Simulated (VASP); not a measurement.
# TmCr (F-43m) in VASP: single point with PBE

Aim: the single point of TmCr with PBE.

All numbers are computed with VASP 6.6.1; they aren't measurements. Logs are shortened: lines on timing, memory, paths and dates and some standing lists are left out, and cuts for length are marked.

## (1) The cell of the first run

It takes space group F-43m (No. 216, cubic). The conventional cell has a = 5.930 Å, b = 5.930 Å, c = 5.930 Å, α = 90.00°, β = 90.00°, γ = 90.00°. Within 3.4 Å of Tm (site symmetry -43m) lie 4 Cr at 2.57 Å. Within 3.4 Å of Cr (site symmetry -43m) lie 4 Tm at 2.57 Å.

## (2) Single point, PBE, collinear spin, ferrimagnetic start

Contents of INCAR:

```
ALGO = Normal
EDIFF = 1E-6
ENCUT = 600
GGA = PE
GGA_COMPAT = F
ISIF = 2
ISMEAR = -1
ISPIN = 2
LASPH = T
LCHARG = F
LMAXMIX = 6
LORBIT = 11
LREAL = F
LWAVE = F
MAGMOM = 2 -6
NBANDS = 28
NELM = 200
PREC = Accurate
SIGMA = 0.05
```

Contents of KPOINTS:

```
k-points
0
Gamma
  5 5 5
```

Contents of POSCAR:

```
TmCr
1.0
    0.1278985967     -3.7686914627     -1.8334337357
    2.4080158814     -0.6072052038     -3.3784070226
    3.4578791728     -2.3541966293      0.2858365123
Tm Cr
1 1
Direct
    0.0000000000      0.0000000000      0.0000000000
    0.2500000000      0.2500000000      0.2500000000
```

Potentials or basis: VASP PAW PBE potentials, release 64 (Tm, Cr_pv).

Launch:

```console
$ cat potpaw_PBE.64/Tm/POTCAR potpaw_PBE.64/Cr_pv/POTCAR > POTCAR
$ mpirun -np 1 vasp_std > vasp.out
```

OUTCAR:

```text
EDIFF = 1E-6
   ENCUT = 600
   GGA = PE
   ISIF = 2
   ISMEAR = -1
   ISPIN = 2
   LASPH = T
   LORBIT = 11
   LREAL = F
   NELM = 200
   PREC = Accurate

 ion  position               nearest neighbor table
   1  0.000  0.000  0.000-   2 2.57   2 2.57   2 2.57   2 2.57
   2  0.250  0.250  0.250-   1 2.57   1 2.57   1 2.57   1 2.57

  LATTYP: Found a face centered cubic cell.
 ALAT       =     5.9297339999

  Lattice vectors:

 A1 = (   0.1278985967,  -3.7686914627,  -1.8334337357)
 A2 = (   2.4080158814,  -0.6072052038,  -3.3784070226)
 A3 = (   3.4578791728,  -2.3541966293,   0.2858365123)

Analysis of symmetry for initial positions (statically):
=====================================================================
 Subroutine PRICEL returns:
 Original cell was already a primitive cell.

 Routine SETGRP: Setting up the symmetry group for a
 face centered cubic supercell.

 Subroutine GETGRP returns: Found 24 space group operations
 (whereof 24 operations were pure point group operations)
 out of a pool of 48 trial point group operations.

The static configuration has the point symmetry T_d .

Analysis of symmetry for dynamics (positions and initial velocities):
=====================================================================
 Subroutine PRICEL returns:
 Original cell was already a primitive cell.

 Routine SETGRP: Setting up the symmetry group for a
 face centered cubic supercell.

 Subroutine GETGRP returns: Found 24 space group operations
 (whereof 24 operations were pure point group operations)
 out of a pool of 48 trial point group operations.

The dynamic configuration has the point symmetry T_d .

Analysis of structural, dynamic, and magnetic symmetry:
=====================================================================
 Subroutine PRICEL returns:
 Original cell was already a primitive cell.

 Routine SETGRP: Setting up the symmetry group for a
 face centered cubic supercell.

 Subroutine GETGRP returns: Found 24 space group operations
 (whereof 24 operations were pure point group operations)
 out of a pool of 48 trial point group operations.

The overall configuration has the point symmetry T_d .

 Subroutine INISYM returns: Found 24 space group operations
 (whereof 24 operations are pure point group operations),
 and found     1 'primitive' translations

----------------------------------------------------------------------------------------

                                     Primitive cell

  volume of cell :      52.1249

  direct lattice vectors                    reciprocal lattice vectors
     0.127898597 -3.768691463 -1.833433736    -0.155913741 -0.237322479 -0.068475859
     2.408015881 -0.607205204 -3.378407023     0.103472391  0.122328185 -0.244232013
     3.457879173 -2.354196629  0.285836512     0.222904835 -0.076409552  0.172612316

  length of vectors
     4.192955122  4.192955122  4.192955122     0.292095869  0.292095869  0.292095869

  position of ions in fractional coordinates (direct lattice)
     0.000000000  0.000000000  0.000000000
     0.250000000  0.250000000  0.250000000

  ion indices of the primitive-cell ions
   primitive index   ion index
                 1           1
                 2           2

----------------------------------------------------------------------------------------

 KPOINTS: k-points

Automatic generation of k-mesh.
 Grid dimensions read from file:
 generate k-points for:    5    5    5

 Generating k-lattice:

  Cartesian coordinates                     Fractional coordinates (reciprocal lattice)
    -0.031182748 -0.047464496 -0.013695172     0.200000000  0.000000000  0.000000000
     0.020694478  0.024465637 -0.048846403    -0.000000000  0.200000000 -0.000000000
     0.044580967 -0.015281910  0.034522463    -0.000000000 -0.000000000  0.200000000

  Length of vectors
     0.058419174  0.058419174  0.058419174

  Shift w.r.t. Gamma in fractional coordinates (k-lattice)
     0.000000000  0.000000000  0.000000000

 Subroutine IBZKPT returns following result:
 ===========================================

 Found     10 irreducible k-points:

 Following reciprocal coordinates:
            Coordinates               Weight
  0.000000  0.000000  0.000000      1.000000
  0.200000  0.000000 -0.000000      8.000000
  0.400000  0.000000  0.000000      8.000000
  0.200000  0.200000 -0.000000      6.000000
  0.400000  0.200000 -0.000000     24.000000
 -0.400000  0.200000 -0.000000     24.000000
 -0.200000  0.200000 -0.000000     12.000000
  0.400000  0.400000 -0.000000      6.000000
 -0.400000  0.400000 -0.000000     12.000000
 -0.400000  0.400000  0.200000     24.000000
   k-points           NKPTS =     10   k-points in BZ     NKDIM =     10   number of bands    NBANDS=     28
   number of dos      NEDOS =    301   number of ions     NIONS =      2
   total plane-waves  NPLWV =  46656
   dimension x,y,z NGX =    36 NGY =   36 NGZ =   36
   dimension x,y,z NGXF=    72 NGYF=   72 NGZF=   72
   ions per type =               1   1
   NGX,Y,Z   is equivalent  to a cutoff of  14.27, 14.27, 14.27 a.u.
   NGXF,Y,Z  is equivalent  to a cutoff of  28.55, 28.55, 28.55 a.u.
 SYSTEM =  unknown system
   PREC   = accura    normal or accurate (medium, high low for compatibility)
   ISTART =      0    job   : 0-new  1-cont  2-samecut
   ICHARG =      2    charge: 1-file 2-atom 10-const
   ISPIN  =      2    spin polarized calculation?
   LNONCOLLINEAR =      F non collinear calculations
   LSORBIT =      F    spin-orbit coupling
   LASPH  =      T    aspherical Exc in radial PAW
   ENCUT  =  600.0 eV  44.10 Ry    6.64 a.u.   8.37  8.37  8.37*2*pi/ulx,y,z
   NELM   =    200;   NELMIN=  2; NELMDL= -5     # of ELM steps
   EDIFF  = 0.1E-05   stopping-criterion for ELM
   LREAL  =      F    real-space projection
   EDIFFG = 0.1E-04   stopping-criterion for IOM
   NSW    =      0    number of steps for IOM
   IBRION =     -1    ionic relax: 0-MD 1-quasi-New 2-CG
   NFREE  =      0    steps in history (QN), initial steepest desc. (CG)
   ISIF   =      2    stress and relaxation
   ISYM   =      2    0-nonsym 1-usesym 2-fastsym
   POTIM  = 0.5000    time-step for ionic-motion
   TEBEG  =    0.0;   TEEND  =   0.0 temperature during run
   PSTRESS=    0.0 pullay stress
   NELECT =      35.0000    total number of electrons
   NUPDOWN=      -1.0000    fix difference up-down
   EMIN   =  10.00;   EMAX   =-10.00  energy-range for DOS
   EFERMI =   0.00;   METHOD = LEGACY
   ISMEAR =    -1;   SIGMA  =   0.05  broadening in eV -4-tet -1-fermi 0-gaus
   EFERMI_NEDOS =   21; number of points for ismear=-14 and -15
   IALGO  =     38    algorithm
   IMIX   =      4    mixing-type and parameters
     AMIX     =   0.40;   BMIX     =  1.00
     AMIX_MAG =   1.60;   BMIX_MAG =  1.00
  volume/ion in A,a.u.               =      26.06       175.88
  Fermi-wavevector in a.u.,A,eV,Ry     =   1.433559  2.709034 27.961224  2.055092
  Thomas-Fermi vector in A             =   2.553064
   LORBIT       =     11    0 simple, 1 ext, 2 COOP (PROOUT), +10 PAW based schemes
   GGA     = PE    functional components
   LHFCALC =     F    Hartree Fock is set to
   AEXX    =    0.0000 exact exchange contribution
   IVDW    =     0    specifies the selected vdW correction
   LEPSILON=     F    determine dielectric tensor
   LRPA    =     F    only Hartree local field effects (RPA)
 spin polarized calculation
  energy-cutoff  :      600.00
  volume of cell :       52.12
 maximum number of plane-waves:      1807
 NGX is ok and might be reduce to    36

 number of electron      35.0000004 magnetization      -3.1255608

 Free energy of the ion-electron system (eV)
  ---------------------------------------------------
  ext. energy  EPLUGINS =         0.00000000
  ---------------------------------------------------
  free energy    TOTEN  =        -9.54871204 eV

  energy without entropy =       -9.47178128  energy(sigma->0) =       -9.51024666

 E-fermi :   3.0284     XC(G=0):  -9.9787

 val. band max:        3.0218395633   @ k =  -0.4000   0.4000  -0.0000
 cond. band min:       3.0555398073   @ k =  -0.2000   0.2000  -0.0000
 fundamental gap:      0.0337002440
 Fermi energy:         3.0283734729

 spin component 1

 k-point     1 :       0.0000    0.0000    0.0000
  band No.  band energies     occupation
      1     -47.2289      1.00000
      2     -37.6185      1.00000
      3     -37.6185      1.00000
      4     -37.6185      1.00000
      5     -20.5210      1.00000
      6     -20.5210      1.00000
[... 20 lines left out ...]
     27      13.5550      0.00000
     28      13.5550      0.00000

 k-point     2 :       0.2000    0.0000   -0.0000
  band No.  band energies     occupation
      1     -47.2295      1.00000
      2     -37.6191      1.00000
      3     -37.6191      1.00000
      4     -37.6164      1.00000
      5     -20.5521      1.00000
      6     -20.5222      1.00000
[... 20 lines left out ...]
     27      13.1991      0.00000
     28      14.1928      0.00000

 k-point     3 :       0.4000    0.0000    0.0000
  band No.  band energies     occupation
      1     -47.2304      1.00000
      2     -37.6200      1.00000
      3     -37.6200      1.00000
      4     -37.6130      1.00000
      5     -20.6010      1.00000
      6     -20.5242      1.00000
[... 181 lines left out ...]
      2     -37.6233      1.00000
      3     -37.6219      1.00000
      4     -37.6066      1.00000
      5     -20.6051      1.00000
      6     -20.5503      1.00000
[... 20 lines left out ...]
     27       9.7664      0.00000
     28      10.4150      0.00000

 k-point    10 :      -0.4000    0.4000    0.2000
  band No.  band energies     occupation
      1     -47.2310      1.00000
      2     -37.6232      1.00000
      3     -37.6218      1.00000
      4     -37.6071      1.00000
      5     -20.5919      1.00000
      6     -20.5573      1.00000
[... 20 lines left out ...]
     27      10.1979      0.00000
     28      11.4240      0.00000
 Fermi energy:         3.0283734729

 spin component 2

 k-point     1 :       0.0000    0.0000    0.0000
  band No.  band energies     occupation
      1     -46.8707      1.00000
      2     -41.0193      1.00000
      3     -41.0193      1.00000
      4     -41.0193      1.00000
      5     -20.3442      1.00000
      6     -20.3442      1.00000
[... 20 lines left out ...]
     27      12.4122      0.00000
     28      13.1154      0.00000

 k-point     2 :       0.2000    0.0000   -0.0000
  band No.  band energies     occupation
      1     -46.8724      1.00000
      2     -41.0196      1.00000
      3     -41.0196      1.00000
      4     -41.0157      1.00000
      5     -20.3781      1.00000
      6     -20.3457      1.00000
[... 20 lines left out ...]
     27      11.3020      0.00000
     28      12.9211      0.00000

 k-point     3 :       0.4000    0.0000    0.0000
  band No.  band energies     occupation
      1     -46.8751      1.00000
      2     -41.0203      1.00000
      3     -41.0203      1.00000
      4     -41.0101      1.00000
      5     -20.4314      1.00000
      6     -20.3481      1.00000
[... 182 lines left out ...]
      3     -41.0216      1.00000
      4     -41.0033      1.00000
      5     -20.4357      1.00000
      6     -20.3766      1.00000
[... 20 lines left out ...]
     27       9.4268      0.00000
     28       9.5900      0.00000

 k-point    10 :      -0.4000    0.4000    0.2000
  band No.  band energies     occupation
      1     -46.8768      1.00000
      2     -41.0226      1.00000
      3     -41.0215      1.00000
      4     -41.0040      1.00000
      5     -20.4217      1.00000
      6     -20.3837      1.00000
[... 20 lines left out ...]
     27       9.3595      0.00000
     28       9.6154      0.00000

------------------------ aborting loop because EDIFF is reached ----------------------------------------

  FORCE on cell =-STRESS in cart. coord.  units (eV):
  Direction    XX          YY          ZZ          XY          YZ          ZX
  --------------------------------------------------------------------------------------
  -------------------------------------------------------------------------------------
  Total        3.1284533      3.1284533      3.1284533     -0.0000000      0.0000000      0.0000000
  in kB       96.1600368     96.1600368     96.1600368     -0.0000000      0.0000000      0.0000000
  external PRESSURE =      96.1600368 kB  Pullay stress =       0.0000000 kB

 VOLUME and BASIS-vectors are now :
 -----------------------------------------------------------------------------
  energy-cutoff  :      600.00
  volume of cell :       52.12
      direct lattice vectors                 reciprocal lattice vectors
     0.127898597 -3.768691463 -1.833433736    -0.155913741 -0.237322479 -0.068475859
     2.408015881 -0.607205204 -3.378407023     0.103472391  0.122328185 -0.244232013
     3.457879173 -2.354196629  0.285836512     0.222904835 -0.076409552  0.172612316

 POSITION                                       TOTAL-FORCE (eV/Angst)
 -----------------------------------------------------------------------------------
      0.00000      0.00000      0.00000        -0.000000      0.000000     -0.000000
      1.49845     -1.68252     -1.23150         0.000000     -0.000000      0.000000
 -----------------------------------------------------------------------------------
    total drift:                                0.000001     -0.000001     -0.000001

  FREE ENERGIE OF THE ION-ELECTRON SYSTEM (eV)
  ---------------------------------------------------
  free  energy   TOTEN  =        -9.5487120428 eV

  energy  without entropy=       -9.4717812794  energy(sigma->0) =       -9.51024666

 total charge

# of ion       s       p       d       f       tot
--------------------------------------------------
    1        2.210   5.971   0.591  12.546  21.319
    2        0.392   6.094   4.353   0.000  10.839
--------------------------------------------------
tot          2.602  12.065   4.944  12.546  32.158

 magnetization (x)

# of ion       s       p       d       f       tot
--------------------------------------------------
    1       -0.028  -0.081  -0.154   0.996   0.733
    2       -0.151  -0.029  -3.440   0.000  -3.621
--------------------------------------------------
tot         -0.179  -0.110  -3.594   0.996  -2.888
```

Wall time 2 min (1 thread of Intel Xeon (Emerald Rapids), shared host); peak memory 0.27 GiB.

What came out:

```
Free energy                                           : -9.5487 eV
Pressure                                              : 9.6 GPa
Net moment                                            : -3.13 μB per cell
Site moments                                          : Tm +0.73; Cr -3.62 μB
Valence electrons inside the program's atomic spheres : Tm 21.32; Cr 10.84
```

Caveat: the k points lie up to 0.37 Å⁻¹ apart; the magnetic or orbital state may not be the lowest; spin-orbit coupling is left out, which moves the levels of the heavy elements; semilocal functionals describe open f shells poorly, which spoils levels, moments and volumes. The state reached can hang on the start; a lower one may exist.
